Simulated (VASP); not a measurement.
The system is MnS.

```
Mn S
1.0
     0.00000    2.60450    2.60450
     2.60450    0.00000    2.60450
     2.60450    2.60450    0.00000
Mn S
1 1
Direct
  0.00000 0.00000 0.00000
  0.50000 0.50000 0.50000
```

Base run:

| Property | Result |
| --- | --- |
| Program | VASP 6.6.1 |
| Functional | PBE exchange alone |
| Potentials or basis | VASP PAW PBE potentials, release 64 (Mn_pv, S) |
| Cutoff | 520 eV |
| k mesh | 9 × 9 × 9 |
| Occupations | fermi-dirac, width 0.05 eV |
| Spin | collinear spin, ferromagnetic start |
| Starting moments | [4.0, 0.0] μB |

Its results: pressure 12.7 GPa; net moment 4.86 μB per cell; site moments Mn +4.39; S +0.10 μB.

Problem. The run is repeated on the same cell with these changes: functional from PBE exchange alone to PBE-based screened hybrid with 15 % exact exchange; cutoff from 520 eV to 400 eV; k mesh from 9 × 9 × 9 to 5 × 5 × 5. What comes out?

Solution. Pressure 1.0 GPa; net moment 4.99 μB per cell; site moments Mn +4.51; S +0.13 μB.

Several settings changed at once.

Caveats: a cell with one magnetic atom can't hold antiferromagnetic order, which such compounds often take; the cell stands under pressure (at least some runs); the PAW data sets were made with another functional, which shifts forces and pressure a little (at least some runs).

Of two timed runs behind this (inputs of 2 atoms), the shorter took 91 s of wall time and the longer 67 min, on one MPI rank of AMD EPYC 7R43 (Zen 3) or virtual AMD Turin. Launch command: `mpirun -np 1 vasp_std > vasp.out`. The hosts were shared, so the times are rough.
